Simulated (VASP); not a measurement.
# Li2S (R-3m) in VASP: single point with HSE06

Aim: the single point of Li2S with HSE06.

All numbers are computed with VASP 6.6.1; they aren't measurements. Logs are shortened: lines on timing, memory, paths and dates and some standing lists are left out, and cuts for length are marked.

## Step 1: The cell of the first run

It takes space group R-3m (No. 166, trigonal). The conventional cell has a = 4.024 Å, b = 4.024 Å, c = 10.251 Å, α = 90.00°, β = 90.00°, γ = 120.00°. Within 3.3 Å of S (site symmetry -3m) lie 8 Li at 2.48 to 2.56 Å. Li (site symmetry 3m) has 4 S at 2.48 to 2.56 Å and 6 Li at 2.88 to 2.89 Å within 3.3 Å.

## Step 2: Single point, HSE06 (strain along [111] +4.0%)

The input, POSCAR:

```
Li2S
1.0
    0.0758745127      2.9211687404      2.9211687404
    2.9211687404      0.0758745127      2.9211687404
    2.9211687404      2.9211687404      0.0758745127
S Li
1 2
Direct
    0.0000000000      0.0000000000      0.0000000000
    0.2494469568      0.2494469568      0.2494469568
    0.7505530432      0.7505530432      0.7505530432
```

The input, INCAR.step1:

```
PREC     = Accurate       # precision mode
ENCUT    = 650            # plane-wave cutoff, eV
EDIFF    = 1E-5           # SCF threshold, eV
ISMEAR   = 0              # smearing method
SIGMA    = 0.01           # smearing width, eV
LREAL    = False          # projectors in reciprocal space
LASPH    = True           # aspherical terms in the spheres
NELM     = 120            # most SCF steps
ALGO     = Normal         # electronic algorithm
ISIF     = 2              # what is computed and relaxed
LWAVE    = True           # write WAVECAR
LCHARG   = False          # write CHGCAR
NBANDS   = 13             # bands
GGA      = PE             # functional
GGA_COMPAT= False
```

The input, INCAR.step2:

```
PREC     = Accurate       # precision mode
ENCUT    = 650            # plane-wave cutoff, eV
EDIFF    = 1E-6           # SCF threshold, eV
ISMEAR   = 0              # smearing method
SIGMA    = 0.01           # smearing width, eV
LREAL    = False          # projectors in reciprocal space
LASPH    = True           # aspherical terms in the spheres
NELM     = 120            # most SCF steps
ALGO     = Normal         # electronic algorithm
ISIF     = 2              # what is computed and relaxed
LWAVE    = False          # write WAVECAR
LCHARG   = False          # write CHGCAR
GGA      = PE             # functional
LHFCALC  = True           # exact exchange
HFSCREEN = 0.2079         # screening, 1/A
PRECFOCK = Normal       
NBANDS   = 13             # bands
ISTART   = 1            
GGA_COMPAT= False
```

The input, KPOINTS:

```
regular mesh
0
Gamma
  6 6 6
```

Potentials or basis: VASP PAW PBE potentials, release 64 (S, Li_sv).

Started as:

```console
$ cat potpaw_PBE.64/S/POTCAR potpaw_PBE.64/Li_sv/POTCAR > POTCAR
$ cp INCAR.step1 INCAR
$ mpirun -np 1 vasp_std > vasp.out
$ cp INCAR.step2 INCAR
$ mpirun -np 1 vasp_std > vasp.out
```

OUTCAR:

```text
PREC = Accurate
   ENCUT = 650
   EDIFF = 1E-6
   ISMEAR = 0
   LREAL = False
   LASPH = True
   NELM = 120
   ISIF = 2
   GGA = PE
   LHFCALC = True
   HFSCREEN = 0.2079
   PRECFOCK = Normal
   ISTART = 1

 ion  position               nearest neighbor table
   1  0.000  0.000  0.000-   3 2.48   3 2.48   3 2.48   2 2.48   2 2.48   2 2.48   3 2.56   2 2.56

   2  0.249  0.249  0.249-   1 2.48   1 2.48   1 2.48   1 2.56
   3  0.751  0.751  0.751-   1 2.48   1 2.48   1 2.48   1 2.56

  LATTYP: Found a trigonal (rhomboedric) cell.
 ALAT       =     4.1318531631
 COS(alpha) =     0.5257966616

  Lattice vectors:

 A1 = (   0.0758745127,   2.9211687404,   2.9211687404)
 A2 = (   2.9211687404,   0.0758745127,   2.9211687404)
 A3 = (   2.9211687404,   2.9211687404,   0.0758745127)

Analysis of symmetry for initial positions (statically):
=====================================================================
 Subroutine PRICEL returns:
 Original cell was already a primitive cell.

 Routine SETGRP: Setting up the symmetry group for a
 trigonal (rhombohedral) supercell.

 Subroutine GETGRP returns: Found 12 space group operations
 (whereof 12 operations were pure point group operations)
 out of a pool of 12 trial point group operations.

The static configuration has the point symmetry D_3d.

Analysis of symmetry for dynamics (positions and initial velocities):
=====================================================================
 Subroutine PRICEL returns:
 Original cell was already a primitive cell.

 Routine SETGRP: Setting up the symmetry group for a
 trigonal (rhombohedral) supercell.

 Subroutine GETGRP returns: Found 12 space group operations
 (whereof 12 operations were pure point group operations)
 out of a pool of 12 trial point group operations.

The dynamic configuration has the point symmetry D_3d.

 Subroutine INISYM returns: Found 12 space group operations
 (whereof 12 operations are pure point group operations),
 and found     1 'primitive' translations

----------------------------------------------------------------------------------------

                                     Primitive cell

  volume of cell :      47.9121

  direct lattice vectors                    reciprocal lattice vectors
     0.075874513  2.921168740  2.921168740    -0.177981683  0.173475818  0.173475818
     2.921168740  0.075874513  2.921168740     0.173475818 -0.177981683  0.173475818
     2.921168740  2.921168740  0.075874513     0.173475818  0.173475818 -0.177981683

  length of vectors
     4.131853163  4.131853163  4.131853163     0.303092723  0.303092723  0.303092723

  position of ions in fractional coordinates (direct lattice)
     0.000000000  0.000000000  0.000000000
     0.249446957  0.249446957  0.249446957
     0.750553043  0.750553043  0.750553043

  ion indices of the primitive-cell ions
   primitive index   ion index
                 1           1
                 2           2
                 3           3

----------------------------------------------------------------------------------------

 KPOINTS: regular mesh

Automatic generation of k-mesh.
 Grid dimensions read from file:
 generate k-points for:    6    6    6

 Generating k-lattice:

  Cartesian coordinates                     Fractional coordinates (reciprocal lattice)
    -0.029663614  0.028912636  0.028912636     0.166666667 -0.000000000 -0.000000000
     0.028912636 -0.029663614  0.028912636    -0.000000000  0.166666667 -0.000000000
     0.028912636  0.028912636 -0.029663614    -0.000000000 -0.000000000  0.166666667

  Length of vectors
     0.050515454  0.050515454  0.050515454

  Shift w.r.t. Gamma in fractional coordinates (k-lattice)
     0.000000000  0.000000000  0.000000000

 Subroutine IBZKPT returns following result:
 ===========================================

 Found     32 irreducible k-points:

 Following reciprocal coordinates:
            Coordinates               Weight
  0.000000  0.000000  0.000000      1.000000
  0.166667 -0.000000 -0.000000      6.000000
  0.333333 -0.000000 -0.000000      6.000000
  0.500000 -0.000000 -0.000000      3.000000
  0.166667  0.166667 -0.000000      6.000000
  0.333333  0.166667 -0.000000     12.000000
[... 16 lines left out ...]
  0.500000  0.500000  0.166667      6.000000
 -0.333333  0.500000  0.166667     12.000000
 [... further k-points ...]
   k-points           NKPTS =     32   k-points in BZ     NKDIM =    216   number of bands    NBANDS=     13
   number of dos      NEDOS =    301   number of ions     NIONS =      3
   total plane-waves  NPLWV =  46656
   dimension x,y,z NGX =    36 NGY =   36 NGZ =   36
   dimension x,y,z NGXF=    72 NGYF=   72 NGZF=   72
   ions per type =               1   2
   NGX,Y,Z   is equivalent  to a cutoff of  14.48, 14.48, 14.48 a.u.
   NGXF,Y,Z  is equivalent  to a cutoff of  28.97, 28.97, 28.97 a.u.
 SYSTEM =  unknown system
   PREC   = accura    normal or accurate (medium, high low for compatibility)
   ISTART =      1    job   : 0-new  1-cont  2-samecut
   ICHARG =      0    charge: 1-file 2-atom 10-const
   ISPIN  =      1    spin polarized calculation?
   LNONCOLLINEAR =      F non collinear calculations
   LSORBIT =      F    spin-orbit coupling
   LASPH  =      T    aspherical Exc in radial PAW
   ENCUT  =  650.0 eV  47.77 Ry    6.91 a.u.   8.59  8.59  8.59*2*pi/ulx,y,z
   NELM   =    120;   NELMIN=  2; NELMDL=  0     # of ELM steps
   EDIFF  = 0.1E-05   stopping-criterion for ELM
   LREAL  =      F    real-space projection
   EDIFFG = 0.1E-04   stopping-criterion for IOM
   NSW    =      0    number of steps for IOM
   IBRION =     -1    ionic relax: 0-MD 1-quasi-New 2-CG
   NFREE  =      0    steps in history (QN), initial steepest desc. (CG)
   ISIF   =      2    stress and relaxation
   ISYM   =      3    0-nonsym 1-usesym 2-fastsym
   POTIM  = 0.5000    time-step for ionic-motion
   TEBEG  =    0.0;   TEEND  =   0.0 temperature during run
   PSTRESS=    0.0 pullay stress
   NELECT =      12.0000    total number of electrons
   NUPDOWN=      -1.0000    fix difference up-down
   EMIN   =  10.00;   EMAX   =-10.00  energy-range for DOS
   EFERMI =   0.00;   METHOD = LEGACY
   ISMEAR =     0;   SIGMA  =   0.01  broadening in eV -4-tet -1-fermi 0-gaus
   EFERMI_NEDOS =   21; number of points for ismear=-14 and -15
   IALGO  =     38    algorithm
   IMIX   =      1    mixing-type and parameters
     AMIX     =   0.40;   BMIX     =  1.00
     AMIX_MAG =   1.60;   BMIX_MAG =  1.00
  volume/ion in A,a.u.               =      15.97       107.78
  Fermi-wavevector in a.u.,A,eV,Ry     =   1.031938  1.950080 14.488791  1.064896
  Thomas-Fermi vector in A             =   2.166111
   LORBIT       =      0    0 simple, 1 ext, 2 COOP (PROOUT), +10 PAW based schemes
   GGA     = PE    functional components
   LHFCALC =     T    Hartree Fock is set to
   PRECFOCK=normal    Normal, Fast or Accurate (Low or Medium for compatibility)
   ENCUT4O =  -1.0   cutoff for four orbital integrals eV
   NKREDX  =     1    reduce k-point grid by
   NKREDY  =     1    reduce k-point grid by
   NKREDZ  =     1    reduce k-point grid by
   AEXX    =    0.2500 exact exchange contribution
   HFSCREEN=    0.2079 screening length (either q_TF or 0.3 A-1)
   HFSCREENC=   0.2079 screening length for correlation (either q_TF or 0.3 A-1)
   ENCUTFOCK=  -1.0 apply spherical cutoff to Coloumb kernel
   IVDW    =     0    specifies the selected vdW correction
   LEPSILON=     F    determine dielectric tensor
   LRPA    =     F    only Hartree local field effects (RPA)
 non-spin polarized calculation
 Gauss-broadening in eV      SIGMA  =   0.01
  energy-cutoff  :      650.00
  volume of cell :       47.91
 maximum number of plane-waves:      1827
 NGX is ok and might be reduce to    36
  NGX = 28; NGY = 28; NGZ = 28

 number of electron      11.9999998 magnetization

 Free energy of the ion-electron system (eV)
  ---------------------------------------------------
  ext. energy  EPLUGINS =         0.00000000
  ---------------------------------------------------
  free energy    TOTEN  =       -13.49426384 eV

  energy without entropy =      -13.49426384  energy(sigma->0) =      -13.49426384

 E-fermi :   0.6897     XC(G=0):  -7.0037

 val. band max:        0.5831751833   @ k =   0.0000   0.0000   0.0000
 cond. band min:       4.8884652572   @ k =   0.5000   0.5000  -0.0000
 fundamental gap:      4.3052900739
 Fermi energy:         0.6897335393

 k-point     1 :       0.0000    0.0000    0.0000
  band No.  band energies     occupation
      1     -46.6841      2.00000
      2     -46.6463      2.00000
      3     -11.5383      2.00000
      4       0.4642      2.00000
      5       0.5832      2.00000
      6       0.5832      2.00000
      7       5.6307      0.00000
      8       7.6588      0.00000
      9       8.0610      0.00000
     10       8.0610      0.00000
     11      12.9575      0.00000
     12      12.9575      0.00000
     13      14.0597      0.00000

 k-point     2 :       0.1667   -0.0000   -0.0000
  band No.  band energies     occupation
      1     -46.6814      2.00000
      2     -46.6484      2.00000
      3     -11.4288      2.00000
      4      -0.4108      2.00000
      5       0.3346      2.00000
      6       0.4172      2.00000
      7       6.2878      0.00000
      8       8.1152      0.00000
      9       8.4400      0.00000
     10       8.5947      0.00000
     11      11.5319      0.00000
     12      11.7088      0.00000
     13      14.3267      0.00000
[... 321 lines left out ...]
 k-point    23 :       0.5000    0.5000    0.1667
  band No.  band energies     occupation
      1     -46.6695      2.00000
      2     -46.6583      2.00000
      3     -10.9831      2.00000
      4      -1.6902      2.00000
      5      -1.1399      2.00000
      6      -0.6227      2.00000
      7       5.7508      0.00000
      8       9.0602      0.00000
      9      11.1481      0.00000
     10      11.3362      0.00000
     11      12.9163      0.00000
     12      14.0781      0.00000
     13      14.8722      0.00000

 k-point    24 :      -0.3333    0.5000    0.1667
  band No.  band energies     occupation
      1     -46.6671      2.00000
      2     -46.6605      2.00000
      3     -10.9254      2.00000
      4      -1.5931      2.00000
      5      -1.1977      2.00000
      6      -1.1099      2.00000
      7       6.1788      0.00000
      8       9.5692      0.00000
      9       9.9826      0.00000
     10      11.8026      0.00000
     11      13.1155      0.00000
     12      14.1604      0.00000
     13      14.4540      0.00000

 [... further k-points ...]

------------------------ aborting loop because EDIFF is reached ----------------------------------------

  FORCE on cell =-STRESS in cart. coord.  units (eV):
  Direction    XX          YY          ZZ          XY          YZ          ZX
  --------------------------------------------------------------------------------------
  -------------------------------------------------------------------------------------
  Total       -0.6047706     -0.6047706     -0.6047706     -0.2391016     -0.2391016     -0.2391016
  in kB      -20.2235032    -20.2235032    -20.2235032     -7.9955483     -7.9955483     -7.9955483
  external PRESSURE =     -20.2235032 kB  Pullay stress =       0.0000000 kB

 VOLUME and BASIS-vectors are now :
 -----------------------------------------------------------------------------
  energy-cutoff  :      650.00
  volume of cell :       47.91
      direct lattice vectors                 reciprocal lattice vectors
     0.075874513  2.921168740  2.921168740    -0.177981683  0.173475818  0.173475818
     2.921168740  0.075874513  2.921168740     0.173475818 -0.177981683  0.173475818
     2.921168740  2.921168740  0.075874513     0.173475818  0.173475818 -0.177981683

 POSITION                                       TOTAL-FORCE (eV/Angst)
 -----------------------------------------------------------------------------------
      0.00000      0.00000      0.00000         0.000000     -0.000000     -0.000000
      1.47628      1.47628      1.47628         0.001042      0.001042      0.001042
      4.44193      4.44193      4.44193        -0.001042     -0.001042     -0.001042
 -----------------------------------------------------------------------------------
    total drift:                               -0.000000     -0.000000     -0.000000

  FREE ENERGIE OF THE ION-ELECTRON SYSTEM (eV)
  ---------------------------------------------------
  free  energy   TOTEN  =       -13.4942638375 eV

  energy  without entropy=      -13.4942638375  energy(sigma->0) =      -13.49426384
```

Run time: 1.9 h. Hardware: 1 thread of Intel Xeon 8259CL, shared host; peak memory 0.35 GiB.

What came out:

```
Free energy            : -13.4943 eV
Pressure               : -2.0 GPa
Band gap on the k mesh : 4.31 eV (least direct gap 5.05 eV)
```

Caveat: the cell differs from its parent crystal (strain along [111] +4.0%); the PAW data sets were made with another functional, which shifts forces and pressure a little.
